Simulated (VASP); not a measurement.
# VN2 (I4/mcm) in VASP: notebook

The runs below take VN2 through single point, with PBEsol.

Everything below comes from runs of VASP 6.6.1. Logs are shortened: lines on timing, memory, paths and dates and some standing lists are left out, and cuts for length are marked.

### 1 The cell of the first run

Symmetry: I4/mcm, No. 140, tetragonal system. Conventional cell: a = 4.301 Å, b = 4.301 Å, c = 4.983 Å, α = 90.00°, β = 90.00°, γ = 90.00°. V (site symmetry 422) has 8 N at 2.13 Å and 2 V at 2.49 Å within 2.8 Å. N (site symmetry m2m) has 1 N at 1.40 Å within 1.9 Å.

### 2 Single point, PBEsol

INCAR reads:

```
PREC = Accurate
ENCUT = 600
EDIFF = 1E-6
ISMEAR = 0
SIGMA = 0.05
LREAL = False
LASPH = True
NELM = 120
ALGO = Normal
ISIF = 2
LWAVE = False
LCHARG = False
GGA = PS
NBANDS = 32
GGA_COMPAT = False
```

KPOINTS reads:

```
Automatic mesh
0
Gamma
  6 6 6
```

POSCAR reads:

```
VN2
1.0
   -2.1507500000      2.1507500000      2.4913500000
    2.1507500000     -2.1507500000      2.4913500000
    2.1507500000      2.1507500000     -2.4913500000
V N
2 4
Direct
    0.2500000000      0.2500000000      0.0000000000
    0.7500000000      0.7500000000      0.0000000000
    0.1151000000      0.6151000000      0.7302000000
    0.6151000000      0.8849000000      0.5000000000
    0.8849000000      0.3849000000      0.2698000000
    0.3849000000      0.1151000000      0.5000000000
```

Potentials or basis: VASP PAW PBE potentials, release 64 (V_sv, N).

Command:

```
cat potpaw_PBE.64/V_sv/POTCAR potpaw_PBE.64/N/POTCAR > POTCAR
mpirun -np 1 vasp_std > vasp.out
```

OUTCAR:

```text
PREC = Accurate
   ENCUT = 600
   EDIFF = 1E-6
   ISMEAR = 0
   LREAL = False
   LASPH = True
   NELM = 120
   ISIF = 2
   GGA = PS

 ion  position               nearest neighbor table
   1  0.250  0.250  0.000-   5 2.13   3 2.13   4 2.13   6 2.13   6 2.13   3 2.13   4 2.13   5 2.13
                             2 2.49   2 2.49
   2  0.750  0.750  0.000-   5 2.13   3 2.13   4 2.13   6 2.13   4 2.13   6 2.13   3 2.13   5 2.13
                             1 2.49   1 2.49
   3  0.115  0.615  0.730-   5 1.40   1 2.13   1 2.13   2 2.13   2 2.13
   4  0.615  0.885  0.500-   6 1.40   2 2.13   1 2.13   2 2.13   1 2.13
   5  0.885  0.385  0.270-   3 1.40   2 2.13   1 2.13   2 2.13   1 2.13
   6  0.385  0.115  0.500-   4 1.40   1 2.13   2 2.13   1 2.13   2 2.13

  LATTYP: Found a body centered tetragonal cell.
 ALAT       =     4.3015000000
 C/A-ratio  =     1.1583633616

  Lattice vectors:

 A1 = (  -2.1507500000,   2.1507500000,   2.4913500000)
 A2 = (   2.1507500000,  -2.1507500000,   2.4913500000)
 A3 = (   2.1507500000,   2.1507500000,  -2.4913500000)

Analysis of symmetry for initial positions (statically):
=====================================================================
 Subroutine PRICEL returns:
 Original cell was already a primitive cell.

 Routine SETGRP: Setting up the symmetry group for a
 body centered tetragonal supercell.

 Subroutine GETGRP returns: Found 16 space group operations
 (whereof  8 operations were pure point group operations)
 out of a pool of 16 trial point group operations.

The static configuration has the point symmetry C_4h.
 The point group associated with its full space group is D_4h.

Analysis of symmetry for dynamics (positions and initial velocities):
=====================================================================
 Subroutine PRICEL returns:
 Original cell was already a primitive cell.

 Routine SETGRP: Setting up the symmetry group for a
 body centered tetragonal supercell.

 Subroutine GETGRP returns: Found 16 space group operations
 (whereof  8 operations were pure point group operations)
 out of a pool of 16 trial point group operations.

The dynamic configuration has the point symmetry C_4h.
 The point group associated with its full space group is D_4h.

 Subroutine INISYM returns: Found 16 space group operations
 (whereof  8 operations are pure point group operations),
 and found     1 'primitive' translations

----------------------------------------------------------------------------------------

                                     Primitive cell

  volume of cell :      46.0972

  direct lattice vectors                    reciprocal lattice vectors
    -2.150750000  2.150750000  2.491350000     0.000000000  0.232477043  0.200694403
     2.150750000 -2.150750000  2.491350000     0.232477043  0.000000000  0.200694403
     2.150750000  2.150750000 -2.491350000     0.232477043  0.232477043  0.000000000

  length of vectors
     3.931701406  3.931701406  3.931701406     0.307121830  0.307121830  0.328772187

  position of ions in fractional coordinates (direct lattice)
     0.250000000  0.250000000  0.000000000
     0.750000000  0.750000000  0.000000000
     0.115100000  0.615100000  0.730200000
     0.615100000  0.884900000  0.500000000
     0.884900000  0.384900000  0.269800000
     0.384900000  0.115100000  0.500000000

  ion indices of the primitive-cell ions
   primitive index   ion index
                 1           1
                 2           2
                 3           3
                 4           4
                 5           5
                 6           6

----------------------------------------------------------------------------------------

 KPOINTS: Automatic mesh

Automatic generation of k-mesh.
 Grid dimensions read from file:
 generate k-points for:    6    6    6

 Generating k-lattice:

  Cartesian coordinates                     Fractional coordinates (reciprocal lattice)
     0.000000000  0.038746174  0.033449067     0.166666667  0.000000000  0.000000000
     0.038746174  0.000000000  0.033449067     0.000000000  0.166666667  0.000000000
     0.038746174  0.038746174  0.000000000     0.000000000  0.000000000  0.166666667

  Length of vectors
     0.051186972  0.051186972  0.054795364

  Shift w.r.t. Gamma in fractional coordinates (k-lattice)
     0.000000000  0.000000000  0.000000000

 Subroutine IBZKPT returns following result:
 ===========================================

 Found     30 irreducible k-points:

 Following reciprocal coordinates:
            Coordinates               Weight
  0.000000  0.000000  0.000000      1.000000
  0.166667 -0.000000  0.000000      8.000000
  0.333333 -0.000000  0.000000      8.000000
  0.500000  0.000000  0.000000      4.000000
  0.166667  0.166667  0.000000      8.000000
  0.333333  0.166667  0.000000     16.000000
[... 16 lines left out ...]
 -0.333333 -0.333333  0.166667      8.000000
 -0.166667 -0.333333  0.166667      8.000000
 [... further k-points ...]
   k-points           NKPTS =     30   k-points in BZ     NKDIM =     30   number of bands    NBANDS=     32
   number of dos      NEDOS =    301   number of ions     NIONS =      6
   total plane-waves  NPLWV =  32768
   dimension x,y,z NGX =    32 NGY =   32 NGZ =   32
   dimension x,y,z NGXF=    64 NGYF=   64 NGZF=   64
   ions per type =               2   4
   NGX,Y,Z   is equivalent  to a cutoff of  13.53, 13.53, 13.53 a.u.
   NGXF,Y,Z  is equivalent  to a cutoff of  27.06, 27.06, 27.06 a.u.
 SYSTEM =  unknown system
   PREC   = accura    normal or accurate (medium, high low for compatibility)
   ISTART =      0    job   : 0-new  1-cont  2-samecut
   ICHARG =      2    charge: 1-file 2-atom 10-const
   ISPIN  =      1    spin polarized calculation?
   LNONCOLLINEAR =      F non collinear calculations
   LSORBIT =      F    spin-orbit coupling
   LASPH  =      T    aspherical Exc in radial PAW
   ENCUT  =  600.0 eV  44.10 Ry    6.64 a.u.   7.85  7.85  7.85*2*pi/ulx,y,z
   NELM   =    120;   NELMIN=  2; NELMDL= -5     # of ELM steps
   EDIFF  = 0.1E-05   stopping-criterion for ELM
   LREAL  =      F    real-space projection
   EDIFFG = 0.1E-04   stopping-criterion for IOM
   NSW    =      0    number of steps for IOM
   IBRION =     -1    ionic relax: 0-MD 1-quasi-New 2-CG
   NFREE  =      0    steps in history (QN), initial steepest desc. (CG)
   ISIF   =      2    stress and relaxation
   ISYM   =      2    0-nonsym 1-usesym 2-fastsym
   POTIM  = 0.5000    time-step for ionic-motion
   TEBEG  =    0.0;   TEEND  =   0.0 temperature during run
   PSTRESS=    0.0 pullay stress
   NELECT =      46.0000    total number of electrons
   NUPDOWN=      -1.0000    fix difference up-down
   EMIN   =  10.00;   EMAX   =-10.00  energy-range for DOS
   EFERMI =   0.00;   METHOD = LEGACY
   ISMEAR =     0;   SIGMA  =   0.05  broadening in eV -4-tet -1-fermi 0-gaus
   EFERMI_NEDOS =   21; number of points for ismear=-14 and -15
   IALGO  =     38    algorithm
   IMIX   =      4    mixing-type and parameters
     AMIX     =   0.40;   BMIX     =  1.00
     AMIX_MAG =   1.60;   BMIX_MAG =  1.00
  volume/ion in A,a.u.               =       7.68        51.85
  Fermi-wavevector in a.u.,A,eV,Ry     =   1.635947  3.091492 36.413581  2.676323
  Thomas-Fermi vector in A             =   2.727335
   LORBIT       =      0    0 simple, 1 ext, 2 COOP (PROOUT), +10 PAW based schemes
   GGA     = PS    functional components
   LHFCALC =     F    Hartree Fock is set to
   AEXX    =    0.0000 exact exchange contribution
   IVDW    =     0    specifies the selected vdW correction
   LEPSILON=     F    determine dielectric tensor
   LRPA    =     F    only Hartree local field effects (RPA)
 non-spin polarized calculation
 Gauss-broadening in eV      SIGMA  =   0.05
  energy-cutoff  :      600.00
  volume of cell :       46.10
 maximum number of plane-waves:      1561
   NGX = 15   NGY = 15   NGZ = 15

 number of electron      45.9999996 magnetization

 Free energy of the ion-electron system (eV)
  ---------------------------------------------------
  ext. energy  EPLUGINS =         0.00000000
  ---------------------------------------------------
  free energy    TOTEN  =       -56.94275353 eV

  energy without entropy =      -56.93971375  energy(sigma->0) =      -56.94123364

 E-fermi :  11.3422     XC(G=0): -13.8852

 val. band max:       11.3264673703   @ k =  -0.1667   0.5000   0.1667
 cond. band min:      11.3514445311   @ k =   0.5000   0.5000   0.0000
 fundamental gap:      0.0249771608
 Fermi energy:        11.3421870834

 k-point     1 :       0.0000    0.0000    0.0000
  band No.  band energies     occupation
      1     -54.0121      2.00000
      2     -53.8470      2.00000
      3     -28.2238      2.00000
      4     -27.9744      2.00000
      5     -27.9744      2.00000
      6     -27.9637      2.00000
[... 24 lines left out ...]
     31      13.6208      0.00000
     32      15.8289      0.00000

 k-point     2 :       0.1667   -0.0000    0.0000
  band No.  band energies     occupation
      1     -54.0009      2.00000
      2     -53.8579      2.00000
      3     -28.1705      2.00000
      4     -27.9768      2.00000
      5     -27.9758      2.00000
      6     -27.9688      2.00000
[... 24 lines left out ...]
     31      13.9980      0.00000
     32      15.4093      0.00000
[... 733 lines left out ...]
     31      14.3551      0.00000
     32      15.1588      0.00000

 k-point    24 :      -0.1667   -0.3333    0.1667
  band No.  band energies     occupation
      1     -53.9414      2.00000
      2     -53.9167      2.00000
      3     -28.0422      2.00000
      4     -28.0404      2.00000
      5     -27.9166      2.00000
      6     -27.9143      2.00000
[... 24 lines left out ...]
     31      14.4837      0.00000
     32      14.9466      0.00000

 [... further k-points ...]

------------------------ aborting loop because EDIFF is reached ----------------------------------------

  FORCE on cell =-STRESS in cart. coord.  units (eV):
  Direction    XX          YY          ZZ          XY          YZ          ZX
  --------------------------------------------------------------------------------------
  -------------------------------------------------------------------------------------
  Total       -3.4323549     -3.4323549     -2.8449297      0.0000000     -0.0000000      0.0000000
  in kB     -119.2966303   -119.2966303    -98.8797873      0.0000000     -0.0000000      0.0000000
  external PRESSURE =    -112.4910160 kB  Pullay stress =       0.0000000 kB

 VOLUME and BASIS-vectors are now :
 -----------------------------------------------------------------------------
  energy-cutoff  :      600.00
  volume of cell :       46.10
      direct lattice vectors                 reciprocal lattice vectors
    -2.150750000  2.150750000  2.491350000     0.000000000  0.232477043  0.200694403
     2.150750000 -2.150750000  2.491350000     0.232477043  0.000000000  0.200694403
     2.150750000  2.150750000 -2.491350000     0.232477043  0.232477043  0.000000000

 POSITION                                       TOTAL-FORCE (eV/Angst)
 -----------------------------------------------------------------------------------
      0.00000      0.00000      1.24568         0.000000      0.000000     -0.000000
      0.00000      0.00000      3.73703         0.000000     -0.000000     -0.000000
      2.64585      0.49510      0.00000        -0.292419     -0.292419     -0.000000
      1.65565      0.49510      2.49135         0.292419     -0.292419      0.000000
     -0.49510      1.65565      2.49135         0.292419      0.292419      0.000000
      0.49510      1.65565      0.00000        -0.292419      0.292419     -0.000000
 -----------------------------------------------------------------------------------
    total drift:                               -0.000000      0.000000     -0.000000

  FREE ENERGIE OF THE ION-ELECTRON SYSTEM (eV)
  ---------------------------------------------------
  free  energy   TOTEN  =       -56.9427535299 eV

  energy  without entropy=      -56.9397137507  energy(sigma->0) =      -56.94123364
```

It took 42 s on 1 thread of Intel Xeon 8481C, shared host; peak memory 0.2 GiB.

What came out:

```yaml
Free_energy: -56.9428 eV
Pressure: -11.2 GPa
Largest_force: 0.414 eV/Å
Band_gap_on_the_k_mesh: zero (bands 23 and 24 overlap by 0.28 eV)
```

Forces on the atoms (eV/Å):
```
V    0.000  0.000  0.000
V    0.000  0.000  0.000
N   -0.292 -0.292  0.000
N    0.292 -0.292  0.000
N    0.292  0.292  0.000
N   -0.292  0.292  0.000
```

Levels at points of the mesh, in eV from the Fermi level:
```tsv
k point	band 21	band 22	band 23	band 24	band 25	band 26
(0.00, 0.00, 0.00)	-2.64	-2.64	-2.64	0.77	0.90	0.90
(0.50, 0.00, 0.00)	-3.19	-3.19	0.18	0.18	0.74	0.74
(0.50, 0.50, 0.00)	-2.78	-2.59	-1.38	0.01	0.79	1.12
(0.50, 0.50, 0.50)	-2.15	-0.26	-0.14	-0.10	-0.08	0.04
```

Caveat: the cell stands under tension; the PAW data sets were made with another functional, which shifts forces and pressure a little; the run has no spin polarisation. With open d or f shells a metallic result of PBEsol can be an artefact of self-interaction; +U or a hybrid may open a gap.

### 3 Single point, PBEsol

INCAR reads:

```
SYSTEM = VN2
  PREC = Accurate
  ENCUT = 600
  EDIFF = 1E-6
  ISMEAR = 0
  SIGMA = 0.2
  LREAL = .False.
  LASPH = .True.
  NELM = 120
  ALGO = Normal
  ISIF = 2
  LWAVE = .False.
  LCHARG = .False.
  GGA = PS
  NBANDS = 32
  GGA_COMPAT = .False.
```

KPOINTS reads:

```
Automatic mesh
0
Gamma
  6 6 6
  0 0 0
```

POSCAR is that of step 2.

Potentials or basis: VASP PAW PBE potentials, release 64 (V_sv, N).

Command:

```
cat potpaw_PBE.64/V_sv/POTCAR potpaw_PBE.64/N/POTCAR > POTCAR
mpirun -np 1 vasp_std > vasp.out
```

It took 33 s on 1 thread of Intel Xeon 8481C, shared host; peak memory 0.2 GiB.

Results (log left out):

```yaml
Free_energy: -56.9660 eV
Pressure: -11.0 GPa
Largest_force: 0.396 eV/Å
Band_gap_on_the_k_mesh: zero (bands 23 and 24 overlap by 0.28 eV)
```

Forces in eV/Å, atoms in the order of the input:
```
V    0.000  0.000  0.000
V    0.000  0.000  0.000
N   -0.280 -0.280  0.000
N    0.280 -0.280  0.000
N    0.280  0.280  0.000
N   -0.280  0.280  0.000
```

Stress tensor (GPa, compression positive):
```
-11.42   0.00   0.00
  0.00 -11.42   0.00
  0.00   0.00 -10.28
```

Levels at points of the mesh, in eV from the Fermi level:
| k point | band 21 | band 22 | band 23 | band 24 | band 25 | band 26 |
| --- | --- | --- | --- | --- | --- | --- |
| (0.00, 0.00, 0.00) | -2.62 | -2.62 | -2.62 | 0.79 | 0.93 | 0.93 |
| (0.50, 0.00, 0.00) | -3.17 | -3.17 | 0.20 | 0.20 | 0.76 | 0.76 |
| (0.50, 0.50, 0.00) | -2.76 | -2.57 | -1.37 | 0.03 | 0.81 | 1.14 |
| (0.50, 0.50, 0.50) | -2.13 | -0.24 | -0.12 | -0.08 | -0.06 | 0.06 |

Caveat: the cell stands under tension; the PAW data sets were made with another functional, which shifts forces and pressure a little; the run has no spin polarisation. With open d or f shells a metallic result of PBEsol can be an artefact of self-interaction; +U or a hybrid may open a gap.

The gap in the log of VASP goes by the Fermi energy; the results here count the filled bands.